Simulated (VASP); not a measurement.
Wanted: the native input for a VASP 6.6.1 run.

| Property | Result |
| --- | --- |
| Task | single point |
| Functional | HSE06 |
| Potentials or basis | VASP PAW PBE potentials, release 64 (Sn_d, Pb_d, O) |
| Cutoff | 520 eV |
| k mesh | 1 × 1 × 1, shifted |
| Occupations | fermi-dirac, width 0.05 eV |
| Spin | no spin polarisation |
| Dipole correction | no |
| Grid for exact exchange (PRECFOCK) | Fast |
| Further INCAR settings | LREAL = Auto; ALGO = Normal; EDIFF = 1e-06; NBANDS = 354; ISYM = -1 |
| Share of exact exchange | 0.25 |
| Screening parameter | 0.2079 1/Å |

SnPb3O8:

```
Sn Pb O
1.0
     9.83611    0.00000    0.00000
     0.00000    9.92681    0.00000
     0.00000    0.00000   10.06037
Sn Pb O
6 18 48
Direct
  0.00014 0.99996 0.00166
  0.00013 0.99995 0.33367
  0.00021 0.99994 0.66642
  0.00014 0.49997 0.00147
  0.50017 0.99997 0.33315
  0.50016 0.49995 0.33371
  0.00015 0.49997 0.33184
  0.00019 0.49995 0.66844
  0.50019 0.99997 0.00284
  0.50012 0.99996 0.66579
  0.50019 0.49999 0.00280
  0.50013 0.49995 0.66506
  0.24884 0.24849 0.16819
  0.24991 0.24710 0.49876
  0.24409 0.24634 0.83459
  0.24835 0.75171 0.16788
  0.25191 0.75521 0.49871
  0.24360 0.74975 0.83502
  0.75196 0.24825 0.16793
  0.74850 0.24479 0.49881
  0.75664 0.25006 0.83501
  0.75142 0.75133 0.16834
  0.75045 0.75289 0.49892
  0.75621 0.75362 0.83469
  0.14513 0.14953 0.00247
  0.14164 0.15523 0.33333
  0.14326 0.15199 0.66593
  0.14333 0.65379 0.00256
  0.14509 0.66358 0.33452
  0.14705 0.66012 0.66473
  0.64929 0.16078 0.00065
  0.64615 0.15065 0.33263
  0.64656 0.16091 0.66867
  0.64609 0.66519 0.00059
  0.64878 0.65232 0.33350
  0.64979 0.66256 0.66800
  0.35442 0.33459 0.00036
  0.35171 0.34742 0.33316
  0.34997 0.33791 0.66776
  0.35128 0.83894 0.00049
  0.35428 0.84923 0.33240
  0.35321 0.83950 0.66856
  0.85673 0.34636 0.00235
  0.85516 0.33641 0.33446
  0.85381 0.33930 0.66470
  0.85490 0.85064 0.00255
  0.85854 0.84476 0.33335
  0.85758 0.84747 0.66594
  0.09971 0.41017 0.16009
  0.10373 0.40978 0.50004
  0.09766 0.40911 0.84166
  0.09599 0.91241 0.16760
  0.09754 0.91432 0.49996
  0.09392 0.91129 0.83417
  0.60020 0.40994 0.17497
  0.59791 0.40783 0.49273
  0.60667 0.41234 0.83395
  0.59996 0.91073 0.17467
  0.59918 0.91089 0.49280
  0.60643 0.91345 0.83431
  0.40083 0.08959 0.17460
  0.40072 0.08868 0.49271
  0.39396 0.08658 0.83431
  0.40052 0.59035 0.17494
  0.40195 0.59171 0.49264
  0.39383 0.58776 0.83395
  0.90433 0.08755 0.16763
  0.90270 0.08550 0.50006
  0.90642 0.08858 0.83410
  0.90032 0.58948 0.16011
  0.89640 0.58996 0.50010
  0.90300 0.59117 0.84160
```

One way to write it, as run:

POSCAR

```
SnPb3O8
1.0
    9.8361150000      0.0000000000      0.0000000000
    0.0000000000      9.9268060000      0.0000000000
    0.0000000000      0.0000000000     10.0603710000
Sn Pb O
6 18 48
Direct
    0.0001430000      0.9999640000      0.0016640000
    0.0001290000      0.9999480000      0.3336700000
    0.0002110000      0.9999420000      0.6664180000
    0.0001370000      0.4999690000      0.0014750000
    0.5001680000      0.9999750000      0.3331470000
    0.5001580000      0.4999520000      0.3337110000
    0.0001460000      0.4999680000      0.3318390000
    0.0001940000      0.4999550000      0.6684430000
    0.5001900000      0.9999680000      0.0028380000
    0.5001240000      0.9999580000      0.6657900000
    0.5001860000      0.4999920000      0.0028010000
    0.5001250000      0.4999510000      0.6650620000
    0.2488410000      0.2484950000      0.1681850000
    0.2499110000      0.2471010000      0.4987600000
    0.2440940000      0.2463420000      0.8345910000
    0.2483540000      0.7517090000      0.1678840000
    0.2519090000      0.7552090000      0.4987070000
    0.2436040000      0.7497520000      0.8350240000
    0.7519630000      0.2482500000      0.1679300000
    0.7484980000      0.2447880000      0.4988140000
    0.7566430000      0.2500640000      0.8350100000
    0.7514240000      0.7513280000      0.1683400000
    0.7504520000      0.7528870000      0.4989180000
    0.7562110000      0.7536150000      0.8346900000
    0.1451250000      0.1495310000      0.0024740000
    0.1416430000      0.1552320000      0.3333270000
    0.1432590000      0.1519930000      0.6659320000
    0.1433270000      0.6537900000      0.0025610000
    0.1450940000      0.6635820000      0.3345240000
    0.1470530000      0.6601210000      0.6647320000
    0.6492870000      0.1607840000      0.0006510000
    0.6461510000      0.1506450000      0.3326310000
    0.6465570000      0.1609130000      0.6686710000
    0.6460900000      0.6651870000      0.0005900000
    0.6487790000      0.6523190000      0.3335030000
    0.6497940000      0.6625570000      0.6680010000
    0.3544210000      0.3345940000      0.0003620000
    0.3517070000      0.3474180000      0.3331650000
    0.3499650000      0.3379070000      0.6677560000
    0.3512770000      0.8389380000      0.0004860000
    0.3542790000      0.8492290000      0.3324000000
    0.3532060000      0.8395020000      0.6685560000
    0.8567290000      0.3463560000      0.0023500000
    0.8551600000      0.3364120000      0.3344570000
    0.8538090000      0.3393030000      0.6646970000
    0.8549030000      0.8506390000      0.0025480000
    0.8585370000      0.8447600000      0.3333510000
    0.8575810000      0.8474700000      0.6659440000
    0.0997140000      0.4101700000      0.1600900000
    0.1037260000      0.4097840000      0.5000380000
    0.0976600000      0.4091130000      0.8416630000
    0.0959910000      0.9124150000      0.1676040000
    0.0975370000      0.9143230000      0.4999590000
    0.0939180000      0.9112870000      0.8341650000
    0.6001990000      0.4099400000      0.1749680000
    0.5979090000      0.4078270000      0.4927310000
    0.6066670000      0.4123390000      0.8339520000
    0.5999570000      0.9107350000      0.1746750000
    0.5991820000      0.9108890000      0.4927960000
    0.6064350000      0.9134520000      0.8343140000
    0.4008280000      0.0895930000      0.1746020000
    0.4007190000      0.0886840000      0.4927080000
    0.3939610000      0.0865780000      0.8343140000
    0.4005160000      0.5903450000      0.1749370000
    0.4019500000      0.5917080000      0.4926440000
    0.3938310000      0.5877630000      0.8339490000
    0.9043280000      0.0875540000      0.1676280000
    0.9026960000      0.0854950000      0.5000610000
    0.9064160000      0.0885770000      0.8341050000
    0.9003240000      0.5894760000      0.1601080000
    0.8963990000      0.5899580000      0.5000960000
    0.9030050000      0.5911650000      0.8415960000
```

INCAR.step1

```
SYSTEM = SnPb3O8
PREC = Accurate
ENCUT = 520
EDIFF = 1E-5
ISMEAR = -1
SIGMA = 0.05
LREAL = Auto
LASPH = .TRUE.
NELM = 120
ALGO = Normal
ISIF = 2
LWAVE = .TRUE.
LCHARG = .FALSE.
GGA = PE
ISYM = -1
NBANDS = 354
GGA_COMPAT = .FALSE.
KPAR = 1
```

INCAR.step2

```
SYSTEM = SnPb3O8
PREC = Accurate
ENCUT = 520
EDIFF = 1E-6
ISMEAR = -1
SIGMA = 0.05
LREAL = Auto
LASPH = .TRUE.
NELM = 120
ALGO = Normal
ISIF = 2
LWAVE = .FALSE.
LCHARG = .FALSE.
GGA = PE
LHFCALC = .TRUE.
HFSCREEN = 0.2079
PRECFOCK = Fast
ISTART = 1
ISYM = -1
NBANDS = 354
GGA_COMPAT = .FALSE.
KPAR = 1
```

KPOINTS

```
explicit points
1
Reciprocal
  0.25000000   0.25000000   0.25000000 1
```

Potentials or basis: VASP PAW PBE potentials, release 64 (Sn_d, Pb_d, O).

The run is started by

```bash
$ cat potpaw_PBE.64/Sn_d/POTCAR potpaw_PBE.64/Pb_d/POTCAR potpaw_PBE.64/O/POTCAR > POTCAR
$ cp INCAR.step1 INCAR
$ mpirun -np 4 vasp_std > vasp.out
$ cp INCAR.step2 INCAR
$ mpirun -np 4 vasp_std > vasp.out
```

It gave:

| Quantity | Value |
| --- | --- |
| Pressure | -3.5 GPa |
| Largest force | 0.204 eV/Å |
| Band gap on the k mesh | 1.91 eV |

Caveat: the cell stands under tension; the PAW data sets were made with another functional, which shifts forces and pressure a little; spin-orbit coupling is left out, which moves the levels of the heavy elements; a shifted mesh leaves out Γ, where band edges can lie.

It took 45 min on 4 MPI ranks on Intel(R) Xeon(R) Platinum 8559C (Emerald Rapids), with other jobs on the host, peak memory 0.9 GiB a rank.
